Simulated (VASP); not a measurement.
# SrO (Fm-3m) in VASP: single point with r2SCAN+rVV10

Aim: the single point of SrO with r2SCAN+rVV10.

All numbers are computed with VASP 6.6.1; they aren't measurements. Logs are shortened: lines on timing, memory, paths and dates and some standing lists are left out, and cuts for length are marked.

## 1. The cell of the first run

The structure is cubic, space group Fm-3m (No. 225). The conventional cell has a = 5.141 Å, b = 5.141 Å, c = 5.141 Å, α = 90.00°, β = 90.00°, γ = 90.00°. Within 3.4 Å of Sr (site symmetry m-3m) lie 6 O at 2.57 Å. Within 3.4 Å of O (site symmetry m-3m) lie 6 Sr at 2.57 Å.

## 2. Single point, r2SCAN+rVV10

Contents of POSCAR:

```
SrO
1.0
    0.0000000000      2.5704264704      2.5704264704
    2.5704264704      0.0000000000      2.5704264704
    2.5704264704      2.5704264704      0.0000000000
Sr O
1 1
Direct
    0.0000000000      0.0000000000      0.0000000000
    0.5000000000      0.5000000000      0.5000000000
```

Contents of INCAR.step1:

```
SYSTEM = SrO
PREC = Accurate
ENCUT = 660
ISMEAR = 0
SIGMA = 0.02
LREAL = .FALSE.
LASPH = .TRUE.
NELM = 120
NBANDS = 15
GGA = PE
ALGO = Normal
EDIFF = 1E-5
LWAVE = .TRUE.
LCHARG = .FALSE.
GGA_COMPAT = .FALSE.
```

Contents of INCAR.step2:

```
SYSTEM = SrO
PREC = Accurate
ENCUT = 660
EDIFF = 1E-6
ISMEAR = 0
SIGMA = 0.02
LREAL = .FALSE.
LASPH = .TRUE.
NELM = 120
ALGO = Normal
ISIF = 2
LWAVE = .FALSE.
LCHARG = .FALSE.
METAGGA = R2SCAN
LMIXTAU = .TRUE.
LUSE_VDW = .TRUE.
IVDW_NL = 2
BPARAM = 11.95
CPARAM = 0.0093
NBANDS = 15
ISTART = 1
GGA_COMPAT = .FALSE.
```

Contents of KPOINTS:

```
regular mesh
0
G
  8 8 8
  0 0 0
```

Potentials or basis: VASP PAW PBE potentials, release 64 (Sr_sv, O).

Launch:

```
$ cat potpaw_PBE.64/Sr_sv/POTCAR potpaw_PBE.64/O/POTCAR > POTCAR
$ cp INCAR.step1 INCAR
$ mpirun -np 1 vasp_std > vasp.out
$ cp INCAR.step2 INCAR
$ mpirun -np 1 vasp_std > vasp.out
```

OUTCAR:

```text
SYSTEM = SrO
   PREC = Accurate
   ENCUT = 660
   EDIFF = 1E-6
   ISMEAR = 0
   LREAL = .FALSE.
   LASPH = .TRUE.
   NELM = 120
   ISIF = 2
   METAGGA = R2SCAN
   IVDW_NL = 2
   BPARAM = 11.95
   ISTART = 1

 ion  position               nearest neighbor table
   1  0.000  0.000  0.000-   2 2.57   2 2.57   2 2.57   2 2.57   2 2.57   2 2.57
   2  0.500  0.500  0.500-   1 2.57   1 2.57   1 2.57   1 2.57   1 2.57   1 2.57

  LATTYP: Found a face centered cubic cell.
 ALAT       =     5.1408529408

  Lattice vectors:

 A1 = (   0.0000000000,   2.5704264704,   2.5704264704)
 A2 = (   2.5704264704,   0.0000000000,   2.5704264704)
 A3 = (   2.5704264704,   2.5704264704,   0.0000000000)

Analysis of symmetry for initial positions (statically):
=====================================================================
 Subroutine PRICEL returns:
 Original cell was already a primitive cell.

 Routine SETGRP: Setting up the symmetry group for a
 face centered cubic supercell.

 Subroutine GETGRP returns: Found 48 space group operations
 (whereof 48 operations were pure point group operations)
 out of a pool of 48 trial point group operations.

The static configuration has the point symmetry O_h .

Analysis of symmetry for dynamics (positions and initial velocities):
=====================================================================
 Subroutine PRICEL returns:
 Original cell was already a primitive cell.

 Routine SETGRP: Setting up the symmetry group for a
 face centered cubic supercell.

 Subroutine GETGRP returns: Found 48 space group operations
 (whereof 48 operations were pure point group operations)
 out of a pool of 48 trial point group operations.

The dynamic configuration has the point symmetry O_h .

 Subroutine INISYM returns: Found 48 space group operations
 (whereof 48 operations are pure point group operations),
 and found     1 'primitive' translations

----------------------------------------------------------------------------------------

                                     Primitive cell

  volume of cell :      33.9661

  direct lattice vectors                    reciprocal lattice vectors
     0.000000000  2.570426470  2.570426470    -0.194520250  0.194520250  0.194520250
     2.570426470  0.000000000  2.570426470     0.194520250 -0.194520250  0.194520250
     2.570426470  2.570426470  0.000000000     0.194520250  0.194520250 -0.194520250

  length of vectors
     3.635131976  3.635131976  3.635131976     0.336918956  0.336918956  0.336918956

  position of ions in fractional coordinates (direct lattice)
     0.000000000  0.000000000  0.000000000
     0.500000000  0.500000000  0.500000000

  ion indices of the primitive-cell ions
   primitive index   ion index
                 1           1
                 2           2

----------------------------------------------------------------------------------------

 KPOINTS: regular mesh

Automatic generation of k-mesh.
 Grid dimensions read from file:
 generate k-points for:    8    8    8

 Generating k-lattice:

  Cartesian coordinates                     Fractional coordinates (reciprocal lattice)
    -0.024315031  0.024315031  0.024315031     0.125000000  0.000000000  0.000000000
     0.024315031 -0.024315031  0.024315031     0.000000000  0.125000000  0.000000000
     0.024315031  0.024315031 -0.024315031     0.000000000  0.000000000  0.125000000

  Length of vectors
     0.042114870  0.042114870  0.042114870

  Shift w.r.t. Gamma in fractional coordinates (k-lattice)
     0.000000000  0.000000000  0.000000000

 Subroutine IBZKPT returns following result:
 ===========================================

 Found     29 irreducible k-points:

 Following reciprocal coordinates:
            Coordinates               Weight
  0.000000  0.000000  0.000000      1.000000
  0.125000  0.000000  0.000000      8.000000
  0.250000  0.000000  0.000000      8.000000
  0.375000  0.000000  0.000000      8.000000
  0.500000  0.000000  0.000000      4.000000
  0.125000  0.125000  0.000000      6.000000
[... 16 lines left out ...]
  0.500000  0.250000  0.125000     48.000000
 -0.375000  0.250000  0.125000     24.000000
 [... further k-points ...]
   k-points           NKPTS =     29   k-points in BZ     NKDIM =     29   number of bands    NBANDS=     15
   number of dos      NEDOS =    301   number of ions     NIONS =      2
   total plane-waves  NPLWV =  27000
   dimension x,y,z NGX =    30 NGY =   30 NGZ =   30
   dimension x,y,z NGXF=    60 NGYF=   60 NGZF=   60
   ions per type =               1   1
   NGX,Y,Z   is equivalent  to a cutoff of  13.72, 13.72, 13.72 a.u.
   NGXF,Y,Z  is equivalent  to a cutoff of  27.44, 27.44, 27.44 a.u.
 SYSTEM =  SrO
   PREC   = accura    normal or accurate (medium, high low for compatibility)
   ISTART =      1    job   : 0-new  1-cont  2-samecut
   ICHARG =      0    charge: 1-file 2-atom 10-const
   ISPIN  =      1    spin polarized calculation?
   LNONCOLLINEAR =      F non collinear calculations
   LSORBIT =      F    spin-orbit coupling
   LASPH  =      T    aspherical Exc in radial PAW
   ENCUT  =  660.0 eV  48.51 Ry    6.96 a.u.   7.61  7.61  7.61*2*pi/ulx,y,z
   NELM   =    120;   NELMIN=  2; NELMDL=  0     # of ELM steps
   EDIFF  = 0.1E-05   stopping-criterion for ELM
   LREAL  =      F    real-space projection
   EDIFFG = 0.1E-04   stopping-criterion for IOM
   NSW    =      0    number of steps for IOM
   IBRION =     -1    ionic relax: 0-MD 1-quasi-New 2-CG
   NFREE  =      0    steps in history (QN), initial steepest desc. (CG)
   ISIF   =      2    stress and relaxation
   ISYM   =      2    0-nonsym 1-usesym 2-fastsym
   POTIM  = 0.5000    time-step for ionic-motion
   TEBEG  =    0.0;   TEEND  =   0.0 temperature during run
   PSTRESS=    0.0 pullay stress
   NELECT =      16.0000    total number of electrons
   NUPDOWN=      -1.0000    fix difference up-down
   EMIN   =  10.00;   EMAX   =-10.00  energy-range for DOS
   EFERMI =   0.00;   METHOD = LEGACY
   ISMEAR =     0;   SIGMA  =   0.02  broadening in eV -4-tet -1-fermi 0-gaus
   EFERMI_NEDOS =   21; number of points for ismear=-14 and -15
   IALGO  =     38    algorithm
   IMIX   =      4    mixing-type and parameters
     AMIX     =   0.40;   BMIX     =  1.00
     AMIX_MAG =   1.60;   BMIX_MAG =  1.00
  volume/ion in A,a.u.               =      16.98       114.61
  Fermi-wavevector in a.u.,A,eV,Ry     =   1.273795  2.407124 22.076194  1.622554
  Thomas-Fermi vector in A             =   2.406599
   LORBIT       =      0    0 simple, 1 ext, 2 COOP (PROOUT), +10 PAW based schemes
   METAGGA = R2SCAN    functional components
   LHFCALC =     F    Hartree Fock is set to
   AEXX    =    0.0000 exact exchange contribution
   IVDW_NL    =     2    kernel type
   BPARAM     =11.9500
   IVDW    =     0    specifies the selected vdW correction
   LEPSILON=     F    determine dielectric tensor
   LRPA    =     F    only Hartree local field effects (RPA)
 non-spin polarized calculation
 Gauss-broadening in eV      SIGMA  =   0.02
  energy-cutoff  :      660.00
  volume of cell :       33.97
 maximum number of plane-waves:      1325
   NGX = 15   NGY = 15   NGZ = 15

 number of electron      15.9999997 magnetization

 Free energy of the ion-electron system (eV)
  ---------------------------------------------------
  ext. energy  EPLUGINS =         0.00000000
  ---------------------------------------------------
  free energy    TOTEN  =       -26.66130122 eV

  energy without entropy =      -26.66130122  energy(sigma->0) =      -26.66130122

 E-fermi :   1.4427     XC(G=0): -10.6465

 val. band max:        1.3188514501   @ k =   0.0000   0.0000   0.0000
 cond. band min:       5.0182655186   @ k =   0.5000   0.5000   0.0000
 fundamental gap:      3.6994140685
 Fermi energy:         1.4426890667

 k-point     1 :       0.0000    0.0000    0.0000
  band No.  band energies     occupation
      1     -32.1063      2.00000
      2     -14.7084      2.00000
      3     -13.1310      2.00000
      4     -13.1310      2.00000
      5     -13.1310      2.00000
      6       1.3189      2.00000
      7       1.3189      2.00000
      8       1.3189      2.00000
      9       5.9156      0.00000
     10       8.0824      0.00000
     11       8.0824      0.00000
     12       8.0824      0.00000
     13      10.4270      0.00000
     14      10.4270      0.00000
     15      14.5229      0.00000

 k-point     2 :       0.1250    0.0000    0.0000
  band No.  band energies     occupation
      1     -32.0860      2.00000
      2     -14.9935      2.00000
      3     -13.1426      2.00000
      4     -13.1426      2.00000
      5     -12.8962      2.00000
      6       0.8879      2.00000
      7       1.1244      2.00000
      8       1.1244      2.00000
      9       6.6040      0.00000
     10       7.9137      0.00000
     11       8.3959      0.00000
     12       8.3959      0.00000
     13      10.8415      0.00000
     14      10.8415      0.00000
     15      15.5557      0.00000

 k-point     3 :       0.2500    0.0000    0.0000
  band No.  band energies     occupation
      1     -32.0364      2.00000
      2     -15.5052      2.00000
      3     -13.1702      2.00000
      4     -13.1702      2.00000
      5     -12.5062      2.00000
      6       0.0767      2.00000
      7       0.7018      2.00000
      8       0.7018      2.00000
      9       7.8282      0.00000
     10       8.1526      0.00000
     11       9.2481      0.00000
     12       9.2481      0.00000
     13      11.8821      0.00000
     14      11.8821      0.00000
     15      17.6247      0.00000

 k-point     4 :       0.3750    0.0000    0.0000
  band No.  band energies     occupation
      1     -31.9861      2.00000
      2     -15.9086      2.00000
      3     -13.1973      2.00000
      4     -13.1973      2.00000
      5     -12.2248      2.00000
      6      -0.5740      2.00000
      7       0.3289      2.00000
      8       0.3289      2.00000
      9       8.1561      0.00000
     10       9.6686      0.00000
     11      10.2931      0.00000
     12      10.2931      0.00000
     13      13.1721      0.00000
     14      13.1721      0.00000
     15      17.6863      0.00000
[... 307 lines left out ...]
 k-point    22 :       0.3750    0.2500    0.1250
  band No.  band energies     occupation
      1     -32.0005      2.00000
      2     -15.5246      2.00000
      3     -13.3881      2.00000
      4     -13.2287      2.00000
      5     -12.5541      2.00000
      6      -0.1270      2.00000
      7       0.6279      2.00000
      8       1.0497      2.00000
      9       6.8591      0.00000
     10       8.4997      0.00000
     11      10.1449      0.00000
     12      10.5403      0.00000
     13      12.0317      0.00000
     14      12.8687      0.00000
     15      18.8349      0.00000

 k-point    23 :       0.5000    0.2500    0.1250
  band No.  band energies     occupation
      1     -31.9607      2.00000
      2     -15.6821      2.00000
      3     -13.4924      2.00000
      4     -13.3049      2.00000
      5     -12.4939      2.00000
      6      -0.1962      2.00000
      7       0.3887      2.00000
      8       0.8066      2.00000
      9       7.3715      0.00000
     10       9.0894      0.00000
     11      10.9203      0.00000
     12      11.0205      0.00000
     13      13.1739      0.00000
     14      14.1082      0.00000
     15      16.5947      0.00000

 k-point    24 :      -0.3750    0.2500    0.1250
  band No.  band energies     occupation
      1     -31.9441      2.00000
      2     -15.7449      2.00000
      3     -13.5136      2.00000
      4     -13.3626      2.00000
      5     -12.4676      2.00000
      6      -0.2312      2.00000
      7       0.4591      2.00000
      8       0.5386      2.00000
      9       8.2049      0.00000
     10       8.5767      0.00000
     11      11.3340      0.00000
     12      11.4583      0.00000
     13      13.7010      0.00000
     14      14.9925      0.00000
     15      15.6890      0.00000

 [... further k-points ...]

------------------------ aborting loop because EDIFF is reached ----------------------------------------

  FORCE on cell =-STRESS in cart. coord.  units (eV):
  Direction    XX          YY          ZZ          XY          YZ          ZX
  --------------------------------------------------------------------------------------
  -------------------------------------------------------------------------------------
  Total        0.1132400      0.1132400      0.1132400      0.0000000      0.0000000      0.0000000
  in kB        5.3415217      5.3415217      5.3415217      0.0000000      0.0000000      0.0000000
  external PRESSURE =       5.3415217 kB  Pullay stress =       0.0000000 kB

 VOLUME and BASIS-vectors are now :
 -----------------------------------------------------------------------------
  energy-cutoff  :      660.00
  volume of cell :       33.97
      direct lattice vectors                 reciprocal lattice vectors
     0.000000000  2.570426470  2.570426470    -0.194520250  0.194520250  0.194520250
     2.570426470  0.000000000  2.570426470     0.194520250 -0.194520250  0.194520250
     2.570426470  2.570426470  0.000000000     0.194520250  0.194520250 -0.194520250

 POSITION                                       TOTAL-FORCE (eV/Angst)
 -----------------------------------------------------------------------------------
      0.00000      0.00000      0.00000         0.000000      0.000000      0.000000
      2.57043      2.57043      2.57043        -0.000000     -0.000000     -0.000000
 -----------------------------------------------------------------------------------
    total drift:                                0.000000      0.000000      0.000000

  FREE ENERGIE OF THE ION-ELECTRON SYSTEM (eV)
  ---------------------------------------------------
  free  energy   TOTEN  =       -26.6613012232 eV

  energy  without entropy=      -26.6613012232  energy(sigma->0) =      -26.66130122
```

Wall time 4.3 min (1 thread of Intel Xeon (Emerald Rapids), shared host); peak memory 0.29 GiB.

Results:

```yaml
Free_energy: -26.6613 eV
Pressure: 0.5 GPa
Band_gap_on_the_k_mesh: 3.70 eV (least direct gap 3.78 eV)
```

Levels at points of the mesh, in eV from the valence-band top:
```
           k point  band 5  band 6  band 7  band 8  band 9  band 10  band 11  band 12
(0.00, 0.00, 0.00)  -14.45    0.00    0.00    0.00    4.60     6.76     6.76     6.76
(0.50, 0.00, 0.00)  -13.44   -2.13   -1.13   -1.13    7.09     9.01     9.49     9.49
(0.50, 0.50, 0.00)  -14.81   -0.43   -0.09   -0.09    3.70     8.51    10.95    11.05
```

Caveat: the PAW data sets were made with another functional, which shifts forces and pressure a little. A k mesh can miss the band edges.
